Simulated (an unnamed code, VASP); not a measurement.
# Two plane-wave programs on W

Contents of INCAR:

```
SYSTEM = W
PREC     = Accurate       ! precision mode
ENCUT    = 520            ! plane-wave cutoff, eV
EDIFF    = 1E-6           ! SCF threshold, eV
ISMEAR   = 0              ! smearing method
SIGMA    = 0.15           ! smearing width, eV
LREAL    = .FALSE.        ! projectors in reciprocal space
LASPH    = .TRUE.         ! aspherical terms in the spheres
NELM     = 100            ! most SCF steps
ALGO     = Fast           ! electronic algorithm
ISIF     = 2              ! what is computed and relaxed
LWAVE    = .FALSE.        ! write WAVECAR
LCHARG   = .TRUE.         ! write CHGCAR
GGA      = CA             ! functional
LELF     = .TRUE.         ! ELF
LVHAR    = .TRUE.       
NBANDS   = 13             ! bands
```

KPOINTS

```
Automatic mesh
0
G
  20 20 20
  0 0 0
```

File POSCAR:

```
W
1.0
   -0.2979718176      1.9864787842      1.9864787842
    1.6885069666      0.0000000000      1.6885069666
    1.9864787842      1.9864787842     -0.2979718176
W
1
Direct
    0.0000000000      0.0000000000      0.0000000000
```

Input for the unnamed code:

```yaml
crystal:
  lattice:
    - [-0.2979718176, 1.9864787842, 1.9864787842]
    - [1.6885069666, 0.0, 1.6885069666]
    - [1.9864787842, 1.9864787842, -0.2979718176]
  atoms:
    - { symbol: W, position: [0.0, 0.0, 0.0] }
basis:
  ecutwfc: 420
kpoints:
  mp_grid: { grid: [20, 20, 20] }
hamiltonian:
  xc: lda
  pseudopotentials: { kind: paw, paw: { folder: soft_1 } }
scf:
  occupations: { method: gaussian, width: 0.15 }
output:
  forces: true
  stress: true
  eigenvalues: true
```

Change from the starting cell: engineering shear strain xz -0.3000, normal strain along z +0.0000.

Alike in both runs: task single point; functional LDA; k mesh 20 × 20 × 20; occupations gaussian, width 0.15 eV; no spin polarisation.

```csv
,VASP,unnamed code
version,VASP 6.6.1,unnamed code
potentials or method,"VASP PAW LDA potentials, release 64 (W_sv)","scalar-relativistic, plane waves, PAW"
plane-wave cutoff (eV),520,420
valence electrons in the cell,14,14
```

```csv
,VASP,unnamed code,unnamed code less VASP
gap on the k mesh at the Fermi level (eV),none,none,-
pressure (GPa),26.5,23.9,-2.63
"traceless stress, the component that is largest in VASP (GPa)",45.34,43.79,-1.545
```

The unnamed code warns that its potentials were made for another functional, while VASP's fit it. LDA's correlation is that of Perdew and Zunger in VASP and of Perdew and Wang (1992) in the unnamed code. A gap of «none» marks a metal or a gap that the smearing closes.

Neither program's run includes spin-orbit coupling.

Time and hardware:

- unnamed code: 3.7 s of wall time on 1 thread of an AMD EPYC 9R45 (Zen 5), started by `dft run input.yaml --threads 1 --pin off --max-ram 2048MiB --backend cpu --events-out ev --progress --plain --runs-dir out`.

Each time is that of a single run on a shared host, so it is rough. A time includes anything else that the run computed. The unnamed code was a development build. These times show the scale of the cost.
